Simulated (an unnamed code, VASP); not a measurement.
## BaF2 in VASP and in the unnamed code

```
Ba F
1.0
     0.00000    3.10990    3.10990
     3.10990    0.00000    3.10990
     3.10990    3.10990    0.00000
Ba F
1 2
Direct
  0.00000 0.00000 0.00000
  0.25000 0.25000 0.25000
  0.75000 0.75000 0.75000
```

Alike in both runs: task single point; functional revPBE; dispersion D3(BJ); k mesh 6 × 6 × 6; occupations gaussian, width 0.05 eV; no spin polarisation.

|  | VASP | unnamed code |
| --- | --- | --- |
| version | VASP 6.6.1 | unnamed code |
| potentials or method | VASP PAW PBE potentials, release 64 (Ba_sv, F_h) | scalar-relativistic, plane waves, PAW |
| plane-wave cutoff (eV) | 1350 | 420 |
| valence electrons in the cell | 24 | 24 |

VASP gave:

- gap on the k mesh at the Fermi level (eV): 7.04
- least direct gap on the mesh (eV): 7.10
- pressure (GPa): 1.8

**Question.** Estimate the unnamed code's values.

**Answer.** gap on the k mesh at the Fermi level (eV): 7.10; least direct gap on the mesh (eV): 7.17; pressure (GPa): 0.9.

VASP's potentials were made for PBE, not for revPBE.

Neither program's run includes spin-orbit coupling.

Time and hardware:

- unnamed code: 0.54 s of wall time on 4 threads of an Arm Neoverse V1, started by `dft run input.yaml --threads 4 --pin off --max-ram 8192MiB --backend cpu --events-out ev --progress --plain --runs-dir out`.

Each run was timed once on a host shared with other jobs, which can slow it. A time includes anything else that the run computed. The unnamed code was a development build. These times show the scale of the cost.
